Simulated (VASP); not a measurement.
**Na15SrS8 (a cell with a defect): electric field gradients with PBE**

Na15SrS8 (a cell with a defect):

```xyz
24
Lattice="0.0000 4.2927 8.3111 7.0640 0.0000 8.3111 7.0640 4.2927 0.0000" Properties=species:S:1:pos:R:3 pbc="T T T"
Na    4.5561    5.3659    8.9173
Na   11.6201    5.3659    8.9173
Na    6.9154    3.2195    9.7071
Na    3.3835    3.2195    2.7596
Na   10.4474    7.5122   11.0707
Na    6.0398    3.2195    4.7618
Na    6.0398    3.2195   13.0729
Na    7.2125    5.3659    6.9152
Na    7.2125    1.0732    6.9152
Na    2.5078    3.2195    7.7049
Na    9.5718    3.2195    7.7049
Na    8.0881    5.3659    3.5493
Na    8.0881    5.3659   11.8605
Na    3.6805    1.0732    5.5515
Na   10.7445    5.3659   13.8626
Sr    6.9154    7.5122    9.7071
S     1.7879    1.0732    0.9336
S     8.8519    5.3659    9.2447
S     5.3199    5.3659   11.5330
S    12.3839    5.3659   11.5330
S     1.7440    3.2195    5.0892
S     8.8080    3.2195    5.0892
S     5.2760    3.2195    7.3775
S    12.3400    7.5122   15.6886
```

```
Program                : VASP 6.6.1
Task                   : electric field gradients
Functional             : PBE
Potentials or basis    : VASP PAW PBE potentials, release 64 (Na_pv, Sr_sv, S)
Cutoff                 : 520 eV
k mesh                 : 3 × 3 × 3
Occupations            : fermi-dirac, width 0.01 eV
Spin                   : no spin polarisation
Dipole correction      : no
Charge                 : 1
Further INCAR settings : LREAL = Auto; ALGO = Normal; EDIFF = 1e-08; NBANDS = 100; NELECT = 162.0
```

The largest force is 0.534 eV/Å.

Forces on the atoms (eV/Å):
```
Na  -0.190 -0.308 -0.092
Na  -0.190  0.308 -0.092
Na  -0.082  0.000  0.012
Na  -0.141  0.000  0.153
Na   0.099  0.000  0.051
Na  -0.078  0.000  0.279
Na   0.066  0.000 -0.043
Na   0.056 -0.187 -0.256
Na   0.056  0.187 -0.256
Na   0.298  0.000 -0.276
Na  -0.089  0.000 -0.080
Na   0.156  0.257  0.309
Na   0.156 -0.257  0.309
Na  -0.048  0.090 -0.012
Na  -0.048 -0.090 -0.012
Sr  -0.119  0.000  0.521
S   -0.072 -0.083  0.022
S   -0.072  0.083  0.022
S    0.128  0.230 -0.288
S    0.128 -0.230 -0.288
S   -0.060  0.000  0.040
S    0.001  0.000 -0.167
S    0.023  0.000  0.054
S    0.020  0.000  0.089
```

Levels at points of the mesh, in eV from the Fermi level:
| k point | band 77 | band 78 | band 79 | band 80 | band 81 | band 82 | band 83 | band 84 | band 85 | band 86 |
| --- | --- | --- | --- | --- | --- | --- | --- | --- | --- | --- |
| (0.00, 0.00, 0.00) | -0.64 | -0.51 | -0.49 | -0.31 | -0.26 | 2.01 | 3.39 | 3.58 | 3.72 | 3.93 |

Electric field gradients, principal values (V/Å²):
```tsv
atom	least	middle	greatest (by size)
1 Na	1.081	6.636	-7.717
2 Na	1.081	6.635	-7.716
3 Na	-1.448	-2.188	3.637
4 Na	-2.152	-2.582	4.734
5 Na	-1.641	-2.494	4.136
6 Na	1.967	4.035	-6.003
7 Na	2.221	3.324	-5.545
8 Na	-1.074	-3.427	4.501
9 Na	-1.075	-3.427	4.502
10 Na	2.068	4.529	-6.598
11 Na	2.233	4.319	-6.552
12 Na	1.850	4.285	-6.135
13 Na	1.851	4.284	-6.135
14 Na	-1.981	-3.088	5.069
15 Na	-1.976	-3.092	5.068
16 Sr	-15.324	-20.904	36.227
17 S	0.412	8.104	-8.516
18 S	0.412	8.104	-8.516
19 S	-3.815	-7.236	11.051
20 S	-3.815	-7.236	11.051
21 S	-3.802	-6.792	10.594
22 S	-6.762	-10.582	17.343
23 S	2.888	4.000	-6.888
24 S	2.073	3.865	-5.938
```

Wall time 15 min on 1 thread of AMD EPYC 9R45 96-Core Processor (Zen 5), on a shared host, peak memory 0.89 GiB.

Caveat: the cell carries a net charge on a neutralising background, which shifts energy and pressure; the cell is charged against a uniform background, so pressure and absolute levels hang on convention; without QUAD_EFG the Cq values of the log hold for a quadrupole moment of 1 mb, not for the nuclei.
